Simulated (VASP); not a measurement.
Input of a VASP 6.6.1 run:

File INCAR:

```
ALGO     = Normal         # electronic algorithm
EDIFF    = 1E-6           # SCF threshold, eV
ENCUT    = 500            # plane-wave cutoff, eV
GGA      = PS             # functional
GGA_COMPAT= False        
ISIF     = 2              # what is computed and relaxed
ISMEAR   = 0              # smearing method
LASPH    = True           # aspherical terms in the spheres
LCHARG   = False          # write CHGCAR
LREAL    = False          # projectors in reciprocal space
LWAVE    = False          # write WAVECAR
NBANDS   = 50             # bands
NELM     = 120            # most SCF steps
PREC     = Accurate       # precision mode
SIGMA    = 0.02           # smearing width, eV
```

The input KPOINTS:

```
k-points
0
Gamma
  2 6 6
```

File POSCAR:

```
GeSe
1.0
   10.8007857290      0.0000000000      0.0000000000
    0.0000000000      3.8631294450      0.0000000000
    0.0000000000      0.0000000000      4.2530081840
Ge Se
4 4
Direct
    0.1220395888      0.7500000000      0.8953246143
    0.6220395888      0.7500000000      0.6046753857
    0.3779604112      0.2500000000      0.3953246143
    0.8779604112      0.2500000000      0.1046753857
    0.8561457732      0.7500000000      0.5058889050
    0.3561457732      0.7500000000      0.9941110950
    0.6438542268      0.2500000000      0.0058889050
    0.1438542268      0.2500000000      0.4941110950
```

Potentials or basis: VASP PAW PBE potentials, release 64 (Ge_d, Se).

Run with:

```console
$ cat potpaw_PBE.64/Ge_d/POTCAR potpaw_PBE.64/Se/POTCAR > POTCAR
$ mpirun -np 1 vasp_std > vasp.out
```

Q: Estimate the pressure.

A: 0.0 GPa.

Q: Predict the band gap on the k mesh.

A: 0.38 eV (least direct gap 0.76 eV).

Forces on the atoms (eV/Å):
```
Ge  -0.014  0.000  0.010
Ge  -0.014  0.000 -0.010
Ge   0.014  0.000  0.010
Ge   0.014  0.000 -0.010
Se   0.010  0.000  0.008
Se   0.010  0.000 -0.008
Se  -0.010  0.000  0.008
Se  -0.010  0.000 -0.008
```

Caveat: the PAW data sets were made with another functional, which shifts forces and pressure a little. A k mesh can miss the band edges.

Time and hardware: the PBEsol single point behind this (8 atoms in its input) took 5 min of wall time on one MPI rank of virtual AMD Turin. The host was shared with other jobs.
